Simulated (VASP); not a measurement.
# AlP in VASP: single point with PBE+D3(BJ)

Aim: the single point of AlP with PBE+D3(BJ).

Everything below comes from runs of VASP 6.6.1. Logs are shortened: lines on timing, memory, paths and dates and some standing lists are left out, and cuts for length are marked.

### 1 The cell of the first run

The cell holds a slab with vacuum, 4 atoms: a = 3.926 Å, b = 3.926 Å, c = 17.518 Å, α = 90.00°, β = 90.00°, γ = 120.00°.

### 2 Single point, PBE+D3(BJ) (layers slid over each other)

The input, INCAR:

```
SYSTEM = AlP
PREC = Accurate
ENCUT = 400
EDIFF = 1E-6
ISMEAR = 0
SIGMA = 0.05
LREAL = .FALSE.
LASPH = .TRUE.
NELM = 120
ALGO = Normal
ISIF = 2
LWAVE = .FALSE.
LCHARG = .FALSE.
LDIPOL = .TRUE.
IDIPOL = 3
DIPOL = 0.5 0.5 0.366
GGA = PE
IVDW = 12
NBANDS = 16
GGA_COMPAT = .FALSE.
NELMDL = -8
```

The input, KPOINTS:

```
Automatic mesh
0
G
  9 9 1
  0 0 0
```

The input, POSCAR:

```
AlP
1.0
    3.9263056458      0.0000000000      0.0000000000
   -1.9631528229      3.4002804323      0.0000000000
    0.0000000000      0.0000000000     17.5175017991
Al P
2 2
Direct
    0.3333333333      0.6666666667      0.2573854966
    0.3333333333      1.0000000000      0.4748109573
    0.6666666667      0.3333333333      0.2568859448
    0.0000000000      1.3333333333      0.4743114055
```

Potentials or basis: VASP PAW PBE potentials, release 64 (Al, P).

Command:

```console
$ cat potpaw_PBE.64/Al/POTCAR potpaw_PBE.64/P/POTCAR > POTCAR
$ mpirun -np 1 vasp_std > vasp.out
```

OUTCAR:

```text
SYSTEM = AlP
   PREC = Accurate
   ENCUT = 400
   EDIFF = 1E-6
   ISMEAR = 0
   LREAL = .FALSE.
   LASPH = .TRUE.
   NELM = 120
   ISIF = 2
   GGA = PE
   IVDW = 12
   NELMDL = -8
 IVDW          = 12

 ion  position               nearest neighbor table
   1  0.333  0.667  0.257-   3 2.27   3 2.27   3 2.27
   2  0.333  0.000  0.475-   4 2.27   4 2.27   4 2.27
   3  0.667  0.333  0.257-   1 2.27   1 2.27   1 2.27
   4  0.000  0.333  0.474-   2 2.27   2 2.27   2 2.27

  LATTYP: Found a hexagonal cell.
 ALAT       =     3.9263056458
 C/A-ratio  =     4.4615736469

  Lattice vectors:

 A1 = (   3.9263056458,   0.0000000000,   0.0000000000)
 A2 = (  -1.9631528229,   3.4002804323,   0.0000000000)
 A3 = (   0.0000000000,   0.0000000000,  17.5175017991)

Analysis of symmetry for initial positions (statically):
=====================================================================
 Subroutine PRICEL returns:
 Original cell was already a primitive cell.

 Routine SETGRP: Setting up the symmetry group for a
 hexagonal supercell.

 Subroutine GETGRP returns: Found  1 space group operations
 (whereof  1 operations were pure point group operations)
 out of a pool of 24 trial point group operations.

The static configuration has the point symmetry C_1 .

Analysis of symmetry for dynamics (positions and initial velocities):
=====================================================================
 Subroutine PRICEL returns:
 Original cell was already a primitive cell.

 Routine SETGRP: Setting up the symmetry group for a
 hexagonal supercell.

 Subroutine GETGRP returns: Found  1 space group operations
 (whereof  1 operations were pure point group operations)
 out of a pool of 24 trial point group operations.

The dynamic configuration has the point symmetry C_1 .

 Subroutine INISYM returns: Found  1 space group operations
 (whereof  1 operations are pure point group operations),
 and found     1 'primitive' translations

----------------------------------------------------------------------------------------

                                     Primitive cell

  volume of cell :     233.8681

  direct lattice vectors                    reciprocal lattice vectors
     3.926305646  0.000000000  0.000000000     0.254692347  0.147046695  0.000000000
    -1.963152823  3.400280432  0.000000000     0.000000000  0.294093390  0.000000000
     0.000000000  0.000000000 17.517501799     0.000000000  0.000000000  0.057085766

  length of vectors
     3.926305646  3.926305646 17.517501799     0.294093390  0.294093390  0.057085766

  position of ions in fractional coordinates (direct lattice)
     0.333333333  0.666666667  0.257385497
     0.333333333  0.000000000  0.474810957
     0.666666667  0.333333333  0.256885945
     0.000000000  0.333333333  0.474311406

  ion indices of the primitive-cell ions
   primitive index   ion index
                 1           1
                 2           2
                 3           3
                 4           4

----------------------------------------------------------------------------------------

 KPOINTS: Automatic mesh

Automatic generation of k-mesh.
 Grid dimensions read from file:
 generate k-points for:    9    9    1

 Generating k-lattice:

  Cartesian coordinates                     Fractional coordinates (reciprocal lattice)
     0.028299150  0.016338522  0.000000000     0.111111111  0.000000000  0.000000000
     0.000000000  0.032677043  0.000000000     0.000000000  0.111111111  0.000000000
     0.000000000  0.000000000  0.057085766     0.000000000  0.000000000  1.000000000

  Length of vectors
     0.032677043  0.032677043  0.057085766

  Shift w.r.t. Gamma in fractional coordinates (k-lattice)
     0.000000000  0.000000000  0.000000000

 Subroutine IBZKPT returns following result:
 ===========================================

 Found     41 irreducible k-points:

 Following reciprocal coordinates:
            Coordinates               Weight
  0.000000  0.000000  0.000000      1.000000
  0.111111 -0.000000  0.000000      2.000000
  0.000000  0.111111  0.000000      2.000000
 -0.111111  0.111111  0.000000      2.000000
  0.222222 -0.000000  0.000000      2.000000
  0.000000  0.222222  0.000000      2.000000
[... 16 lines left out ...]
  0.333333  0.111111  0.000000      2.000000
 -0.111111  0.444444  0.000000      2.000000
 [... further k-points ...]
   k-points           NKPTS =     41   k-points in BZ     NKDIM =     41   number of bands    NBANDS=     16
   number of dos      NEDOS =    301   number of ions     NIONS =      4
   total plane-waves  NPLWV =  94080
   dimension x,y,z NGX =    28 NGY =   28 NGZ =  120
   dimension x,y,z NGXF=    56 NGYF=   56 NGZF=  240
   ions per type =               2   2
   NGX,Y,Z   is equivalent  to a cutoff of  11.86, 11.86, 11.39 a.u.
   NGXF,Y,Z  is equivalent  to a cutoff of  23.71, 23.71, 22.78 a.u.
 SYSTEM =  AlP
   PREC   = accura    normal or accurate (medium, high low for compatibility)
   ISTART =      0    job   : 0-new  1-cont  2-samecut
   ICHARG =      2    charge: 1-file 2-atom 10-const
   ISPIN  =      1    spin polarized calculation?
   LNONCOLLINEAR =      F non collinear calculations
   LSORBIT =      F    spin-orbit coupling
   LASPH  =      T    aspherical Exc in radial PAW
   ENCUT  =  400.0 eV  29.40 Ry    5.42 a.u.   6.40  6.40 28.57*2*pi/ulx,y,z
   NELM   =    120;   NELMIN=  2; NELMDL= -8     # of ELM steps
   EDIFF  = 0.1E-05   stopping-criterion for ELM
   LREAL  =      F    real-space projection
   EDIFFG = 0.1E-04   stopping-criterion for IOM
   NSW    =      0    number of steps for IOM
   IBRION =     -1    ionic relax: 0-MD 1-quasi-New 2-CG
   NFREE  =      0    steps in history (QN), initial steepest desc. (CG)
   ISIF   =      2    stress and relaxation
   ISYM   =      2    0-nonsym 1-usesym 2-fastsym
   POTIM  = 0.5000    time-step for ionic-motion
   TEBEG  =    0.0;   TEEND  =   0.0 temperature during run
   PSTRESS=    0.0 pullay stress
   NELECT =      16.0000    total number of electrons
   NUPDOWN=      -1.0000    fix difference up-down
   EMIN   =  10.00;   EMAX   =-10.00  energy-range for DOS
   EFERMI =   0.00;   METHOD = LEGACY
   ISMEAR =     0;   SIGMA  =   0.05  broadening in eV -4-tet -1-fermi 0-gaus
   EFERMI_NEDOS =   21; number of points for ismear=-14 and -15
   IALGO  =     38    algorithm
   IMIX   =      4    mixing-type and parameters
     AMIX     =   0.40;   BMIX     =  1.00
     AMIX_MAG =   1.60;   BMIX_MAG =  1.00
  volume/ion in A,a.u.               =      58.47       394.55
  Fermi-wavevector in a.u.,A,eV,Ry     =   0.669563  1.265290  6.099682  0.448314
  Thomas-Fermi vector in A             =   1.744815
   LORBIT       =      0    0 simple, 1 ext, 2 COOP (PROOUT), +10 PAW based schemes
   GGA     = PE    functional components
   LHFCALC =     F    Hartree Fock is set to
   AEXX    =    0.0000 exact exchange contribution
   IVDW    =    12    specifies the selected vdW correction
   LEPSILON=     F    determine dielectric tensor
   LRPA    =     F    only Hartree local field effects (RPA)
 non-spin polarized calculation
 Gauss-broadening in eV      SIGMA  =   0.05
  energy-cutoff  :      400.00
  volume of cell :      233.87
 maximum number of plane-waves:      4281
 NGX is ok and might be reduce to    28
   NGX = 13   NGY = 13   NGZ = 57

 number of electron      16.0000000 magnetization

 dipolmoment           0.000000      0.000000     -0.003474 electrons x Angstroem

 Free energy of the ion-electron system (eV)
  ---------------------------------------------------
  ext. energy  EPLUGINS =         0.00000000
  ---------------------------------------------------
  free energy    TOTEN  =       -18.65577181 eV

  energy without entropy =      -18.65577181  energy(sigma->0) =      -18.65577181

 E-fermi :  -1.3658     XC(G=0):  -4.1414

 val. band max:       -1.6119106196   @ k =  -0.2222  -0.4444   0.0000
 cond. band min:      -0.0598809059   @ k =  -0.1111  -0.4444   0.0000
 fundamental gap:      1.5520297137
 Fermi energy:        -1.3657904746

 k-point     1 :       0.0000    0.0000    0.0000
  band No.  band energies     occupation
      1     -12.6242      2.00000
      2     -12.4007      2.00000
      3      -4.4897      2.00000
      4      -3.0991      2.00000
      5      -2.8707      2.00000
      6      -2.8568      2.00000
[... 8 lines left out ...]
     15       2.7436      0.00000
     16       3.0590      0.00000

 k-point     2 :       0.1111   -0.0000    0.0000
  band No.  band energies     occupation
      1     -12.5112      2.00000
      2     -12.2920      2.00000
      3      -4.3730      2.00000
      4      -3.6746      2.00000
      5      -3.5323      2.00000
      6      -3.0111      2.00000
[... 8 lines left out ...]
     15       3.1112      0.00000
     16       3.2139      0.00000

 k-point     3 :       0.0000    0.1111    0.0000
  band No.  band energies     occupation
      1     -12.5118      2.00000
      2     -12.2913      2.00000
      3      -4.3712      2.00000
      4      -3.6661      2.00000
      5      -3.5455      2.00000
      6      -3.0158      2.00000
[... 8 lines left out ...]
     15       3.1631      0.00000
     16       3.2220      0.00000
[... 362 lines left out ...]
 k-point    23 :       0.3333    0.1111    0.0000
  band No.  band energies     occupation
      1     -11.4373      2.00000
      2     -11.2995      2.00000
      3      -6.8292      2.00000
      4      -6.6167      2.00000
      5      -4.2476      2.00000
      6      -4.1126      2.00000
[... 8 lines left out ...]
     15       5.1100      0.00000
     16       5.2863      0.00000

 k-point    24 :      -0.1111    0.4444    0.0000
  band No.  band energies     occupation
      1     -11.4566      2.00000
      2     -11.2784      2.00000
      3      -6.8484      2.00000
      4      -6.5949      2.00000
      5      -4.2355      2.00000
      6      -4.1259      2.00000
[... 8 lines left out ...]
     15       4.9282      0.00000
     16       5.3256      0.00000

 [... further k-points ...]

------------------------ aborting loop because EDIFF is reached ----------------------------------------

 vacuum level on the upper side and lower side of the slab       (xc-potential included)        -0.166        -0.119

 Edisp (eV)   -0.71194

 E8    (eV) :    -0.3043

  FORCE on cell =-STRESS in cart. coord.  units (eV):
  Direction    XX          YY          ZZ          XY          YZ          ZX
  --------------------------------------------------------------------------------------
  -------------------------------------------------------------------------------------
  Total       0.11742    -0.39319    -0.23453     0.07719     0.27748     0.44783
  in kB       0.80443    -2.69365    -1.60673     0.52883     1.90093     3.06796
  external pressure =       -1.17 kB  Pullay stress =        0.00 kB

 VOLUME and BASIS-vectors are now :
 -----------------------------------------------------------------------------
  energy-cutoff  :      400.00
  volume of cell :      233.87
      direct lattice vectors                 reciprocal lattice vectors
     3.926305646  0.000000000  0.000000000     0.254692347  0.147046695  0.000000000
    -1.963152823  3.400280432  0.000000000     0.000000000  0.294093390  0.000000000
     0.000000000  0.000000000 17.517501799     0.000000000  0.000000000  0.057085766

 POSITION                                       TOTAL-FORCE (eV/Angst)
 -----------------------------------------------------------------------------------
     -0.00000      2.26685      4.50875         0.038143     -0.043438      0.100865
      1.30877      0.00000      8.31750        -0.038675      0.042846     -0.100445
      1.96315      1.13343      4.50000        -0.155701     -0.029508     -0.044349
     -0.65438      1.13343      8.30875         0.156234      0.030100      0.043929
 -----------------------------------------------------------------------------------
    total drift:                               -0.000073      0.000110     -0.000230

  FREE ENERGIE OF THE ION-ELECTRON SYSTEM (eV)
  ---------------------------------------------------
  free  energy   TOTEN  =       -19.3677154192 eV

  energy  without entropy=      -19.3677154192  energy(sigma->0) =      -19.36771542

 vacuum level on the upper side and lower side of the slab         3.374         3.428
```

It took 3.7 min on 1 thread of Intel Xeon 8481C, shared host; peak memory 0.33 GiB.

What came out:

- Free energy: -19.3677 eV
- Largest force: 0.165 eV/Å
- Band gap on the k mesh: 1.55 eV (least direct gap 1.58 eV)
- Dispersion energy per atom: -0.178 eV

Forces on the atoms (eV/Å):
```
Al   0.038 -0.043  0.101
Al  -0.039  0.043 -0.100
P   -0.156 -0.030 -0.044
P    0.156  0.030  0.044
```

Caveat: the cell differs from its parent crystal (layers slid over each other).
